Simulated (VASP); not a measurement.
# Sn in VASP: settings compared, part 3 of 3

VASP 6.6.1. The steps go on from the part before.

## (5) Single point, PBEsol

This run uses another cell than the first one, of 34.96 Å³/atom.

INCAR reads:

```
PREC = Accurate
ENCUT = 400
EDIFF = 1E-6
ISMEAR = -1
SIGMA = 0.05
LREAL = F
LASPH = T
NELM = 120
ALGO = Normal
ISIF = 2
LWAVE = F
LCHARG = F
GGA = PS
NBANDS = 51
GGA_COMPAT = F
```

KPOINTS reads:

```
regular mesh
0
Gamma
  6 6 3
```

POSCAR reads:

```
Sn
1.0
    3.2697510000     -3.2697510000      0.0000000000
    0.0000000000      3.2697510000     -3.2697510000
    6.5395030000      6.5395030000      6.5395030000
Sn
6
Direct
    0.0000000000      0.0000000000      0.0000000000
    0.0000000000      0.0000000000      0.2500000000
    0.3333330000      0.6666670000      0.3333330000
    0.3333330000      0.6666670000      0.5833330000
    0.6666670000      0.3333330000      0.6666670000
    0.6666670000      0.3333330000      0.9166670000
```

Potentials or basis: VASP PAW PBE potentials, release 64 (Sn_d).

Started as:

```bash
cat potpaw_PBE.64/Sn_d/POTCAR > POTCAR
mpirun -np 1 vasp_std > vasp.out
```

OUTCAR:

```text
PREC = Accurate
   ENCUT = 400
   EDIFF = 1E-6
   ISMEAR = -1
   LREAL = F
   LASPH = T
   NELM = 120
   ISIF = 2
   GGA = PS

 ion  position               nearest neighbor table
   1  0.000  0.000  0.000-   6 2.83   6 2.83   6 2.83   2 2.83
   2  0.000  0.000  0.250-   3 2.83   3 2.83   3 2.83   1 2.83
   3  0.333  0.667  0.333-   2 2.83   2 2.83   2 2.83   4 2.83
   4  0.333  0.667  0.583-   5 2.83   5 2.83   3 2.83   5 2.83
   5  0.667  0.333  0.667-   4 2.83   4 2.83   6 2.83   4 2.83
   6  0.667  0.333  0.917-   1 2.83   1 2.83   1 2.83   5 2.83

  LATTYP: Found a hexagonal cell.
 ALAT       =     4.6241262098
 C/A-ratio  =     2.4494901174

  Lattice vectors:

 A1 = (   3.2697510000,  -3.2697510000,   0.0000000000)
 A2 = (   0.0000000000,   3.2697510000,  -3.2697510000)
 A3 = (   6.5395030000,   6.5395030000,   6.5395030000)

Analysis of symmetry for initial positions (statically):
=====================================================================
 Subroutine PRICEL returns following result:

[... 183 lines left out ...]
 E-fermi :   5.2121     XC(G=0):  -8.9634

 val. band max:        5.1648604645   @ k =   0.0000   0.0000   0.3333
 cond. band min:       5.3176528701   @ k =   0.0000   0.3333   0.3333
 fundamental gap:      0.1527924056
 Fermi energy:         5.2121006752

 k-point     1 :       0.0000    0.0000    0.0000
  band No.  band energies     occupation
      1     -16.3314      2.00000
      2     -16.3314      2.00000
      3     -16.3313      2.00000
      4     -16.3313      2.00000
      5     -16.3043      2.00000
      6     -16.3007      2.00000
[... 907 lines left out ...]
     50      10.0039      0.00000
     51      10.0111      0.00000

------------------------ aborting loop because EDIFF is reached ----------------------------------------

  FORCE on cell =-STRESS in cart. coord.  units (eV):
  Direction    XX          YY          ZZ          XY          YZ          ZX
  --------------------------------------------------------------------------------------
  -------------------------------------------------------------------------------------
  Total       -0.0257237     -0.0257237     -0.0257237     -0.1372721     -0.1372721     -0.1372721
  in kB       -0.1964933     -0.1964933     -0.1964933     -1.0485701     -1.0485701     -1.0485701
  external PRESSURE =      -0.1964933 kB  Pullay stress =       0.0000000 kB

 VOLUME and BASIS-vectors are now :
 -----------------------------------------------------------------------------
  energy-cutoff  :      400.00
  volume of cell :      209.75
      direct lattice vectors                 reciprocal lattice vectors
     3.269751000 -3.269751000  0.000000000     0.203889124 -0.101944562 -0.101944562
     0.000000000  3.269751000 -3.269751000     0.101944562  0.101944562 -0.203889124
     6.539503000  6.539503000  6.539503000     0.050972273  0.050972273  0.050972273

 POSITION                                       TOTAL-FORCE (eV/Angst)
 -----------------------------------------------------------------------------------
      0.00000      0.00000      0.00000        -0.019924     -0.019924     -0.019924
      1.63488      1.63488      1.63488         0.019924      0.019924      0.019924
      3.26975      3.26975     -0.00000        -0.019924     -0.019924     -0.019924
      4.90462      4.90463      1.63487         0.019924      0.019924      0.019924
      6.53951      3.26975      3.26975        -0.019924     -0.019924     -0.019924
      8.17438      4.90463      4.90463         0.019924      0.019924      0.019924
 -----------------------------------------------------------------------------------
    total drift:                                0.000000      0.000000      0.000000

  FREE ENERGIE OF THE ION-ELECTRON SYSTEM (eV)
  ---------------------------------------------------
  free  energy   TOTEN  =       -25.3470841186 eV

  energy  without entropy=      -25.3409361081  energy(sigma->0) =      -25.34401011
```

OSZICAR:

```text
N       E                     dE             d eps       ncg     rms          rms(c)
DAV:   1     0.849988892555E+03    0.84999E+03   -0.36434E+04  1801   0.206E+03
DAV:   2     0.105960784079E+03   -0.74403E+03   -0.72994E+03  1734   0.577E+02
DAV:   3    -0.185885052373E+02   -0.12455E+03   -0.12296E+03  1916   0.208E+02
DAV:   4    -0.254342501079E+02   -0.68457E+01   -0.68074E+01  2003   0.555E+01
DAV:   5    -0.256425256271E+02   -0.20828E+00   -0.20815E+00  2486   0.959E+00    0.546E+00
DAV:   6    -0.254412569247E+02    0.20127E+00   -0.15448E-01  2306   0.327E+00    0.313E+00
DAV:   7    -0.253430603125E+02    0.98197E-01   -0.17871E-01  1924   0.310E+00    0.292E-01
DAV:   8    -0.253463287830E+02   -0.32685E-02   -0.25438E-02  1914   0.137E+00    0.850E-02
DAV:   9    -0.253469133465E+02   -0.58456E-03   -0.10615E-03  2480   0.191E-01    0.435E-02
DAV:  10    -0.253470756988E+02   -0.16235E-03   -0.20666E-04  1868   0.700E-02    0.770E-03
DAV:  11    -0.253470819399E+02   -0.62411E-05   -0.95041E-06  1654   0.162E-02    0.446E-03
DAV:  12    -0.253470842622E+02   -0.23223E-05   -0.51595E-06  1436   0.136E-02    0.211E-03
DAV:  13    -0.253470841186E+02    0.14365E-06   -0.49456E-07  1123   0.754E-03
   1 F= -.25347084E+02 E0= -.25344010E+02  d E =-.614801E-02
```

Run time: 3.8 min. Hardware: 1 thread of Intel Xeon 8259CL, shared host; peak memory 0.29 GiB.

What came out:

```yaml
Free_energy: -25.3471 eV
Pressure: 0.0 GPa
Largest_force: 0.035 eV/Å
Band_gap_on_the_k_mesh: zero (bands 42 and 43 overlap by 0.15 eV)
```

Forces on the atoms (eV/Å):
```
Sn  -0.020 -0.020 -0.020
Sn   0.020  0.020  0.020
Sn  -0.020 -0.020 -0.020
Sn   0.020  0.020  0.020
Sn  -0.020 -0.020 -0.020
Sn   0.020  0.020  0.020
```

Caveat: the PAW data sets were made with another functional, which shifts forces and pressure a little; spin-orbit coupling is left out, which moves the levels of the heavy elements.

## (6) Overview

| level | cell | k mesh | cutoff (eV) | gap on the mesh (eV) | pressure (GPa) | largest force (eV/Å) |
| --- | --- | --- | --- | --- | --- | --- |
| r2SCAN | a = 4.624, b = 4.624, c = 11.279 Å, angles 90.0, 90.0, 120.0°, 6 atoms, atomic positions A | 4 × 4 × 2 | 440 | - | 1.1 | - |
| PBEsol | a = 4.624, b = 4.624, c = 11.279 Å, angles 90.0, 90.0, 120.0°, 6 atoms, atomic positions A | 6 × 6 × 3 | 400 | none | 0.2 | 0.01 |
| PBEsol | a = 4.624, b = 4.624, c = 11.327 Å, angles 90.0, 90.0, 120.0°, 6 atoms, atomic positions B | 6 × 6 × 3 | 400 | none | 0.0 | 0.03 |

Alike in all rows: task single point; potentials or basis VASP PAW PBE potentials, release 64 (Sn_d); no spin polarisation; smearing fermi-dirac 0.05 eV.

Caveats: some runs use coarse meshes; the PAW data sets were made with another functional, which shifts forces and pressure a little; spin-orbit coupling is left out, which moves the levels of the heavy elements.

Total energies depend on the potentials used, so only differences within one code and one set of settings carry meaning.

The gap in the log of VASP goes by the Fermi energy; the results here count the filled bands.